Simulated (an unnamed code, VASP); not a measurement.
Tl2F: VASP beside the unnamed code

```
Tl F
1.0
     6.68899    0.00000    0.00000
     0.00000    6.68899    0.00000
     0.00000    0.00000    5.91466
Tl F
4 2
Direct
  0.26108 0.26108 0.00000
  0.26108 0.73892 0.00000
  0.73892 0.26108 0.00000
  0.73892 0.73892 0.00000
  0.50000 0.50000 0.22321
  0.50000 0.50000 0.77679
```

Alike in both runs: functional PBE; k mesh 6 × 6 × 6; occupations gaussian, width 0.1 eV; no spin polarisation.

The unnamed code relaxed the structure, and its values are those at the end. VASP's run is a single point on that final structure, the one shown.

```csv
,VASP,unnamed code
version,VASP 6.6.1,unnamed code
potentials or method,"VASP PAW PBE potentials, release 64 (Tl_d, F)","scalar-relativistic, plane waves, PAW"
plane-wave cutoff (eV),520,420
valence electrons in the cell,66,66
```

|  | VASP | unnamed code | unnamed code less VASP |
| --- | --- | --- | --- |
| gap on the k mesh at the Fermi level (eV) | none | none | - |
| pressure (GPa) | 0.0 | 0.0 | +0.06 |
| rms of the force components (eV/Å) | 0.004 | 0.002 | -0.0028 |

A gap of «none» marks a metal or a gap that the smearing closes.

Spin-orbit coupling is off throughout.

Cost of the runs:

|  | VASP | unnamed code |
| --- | --- | --- |
| wall time | not given | 201 s |
| run on | 1 core | 1 thread |
| processor | Intel Xeon 6975P-C (Granite Rapids) | Arm Neoverse V1 |
| launch command | `mpirun -np 1 vasp_std > vasp.out` | `dft run input.yaml --threads 1 --pin off --max-ram 2560MiB --backend cpu --events-out ev --progress --plain --runs-dir out` |

Each run was timed once on a host shared with other jobs, which can slow it. The unnamed code's time covers its whole relaxation, of 7 steps. The unnamed code was a development build.
